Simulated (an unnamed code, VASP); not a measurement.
## Zr4H in VASP and in the unnamed code

```
Zr H
1.0
     7.13319    0.00000    0.00000
     0.00000    3.78884    3.50497
     0.00000   -3.78884    3.50497
Zr H
8 2
Direct
  0.50000 0.17882 0.60057
  0.00000 0.61936 0.15157
  0.25345 0.10270 0.10270
  0.74724 0.66924 0.66924
  0.50000 0.60057 0.17882
  0.00000 0.15157 0.61936
  0.25276 0.66924 0.66924
  0.74655 0.10270 0.10270
  0.00000 0.53437 0.53437
  0.50000 0.87694 0.87694
```

Change from the starting cell: the structure that the rattled cell fell into.

Alike in both runs: task single point; functional PBE; k mesh 4 × 4 × 4; occupations gaussian, width 0.1 eV; no spin polarisation.

|  | VASP | unnamed code |
| --- | --- | --- |
| version | VASP 6.6.1 | unnamed code |
| potentials or method | VASP PAW PBE potentials, release 64 (Zr_sv, H) | scalar-relativistic, plane waves, PAW |
| plane-wave cutoff (eV) | 520 | 420 |
| valence electrons in the cell | 98 | 98 |

```csv
,VASP,unnamed code,unnamed code less VASP
gap on the k mesh at the Fermi level (eV),none,none,-
pressure (GPa),0.6,0.6,-0.02
"traceless stress, the component that is largest in VASP (GPa)",-1.38,-1.38,+0.005
rms of the force components (eV/Å),0.122,0.122,+0.0004
```

Atom by atom the forces differ by 0.001 eV/Å (rms over components). A gap of «none» marks a metal or a gap that the smearing closes. The functional is the same, so the differences come from potentials, cutoffs and numerics.

How long it took:

- unnamed code: 22 s of wall time on 1 thread of an Arm Neoverse V1, started by `dft run input.yaml --threads 1 --pin off --max-ram 2560MiB --backend cpu --events-out ev --progress --plain --runs-dir out`.

Each run was timed once on a host shared with other jobs, which can slow it. A run may also have computed things that aren't shown. The unnamed code was a development build. These times show the scale of the cost.
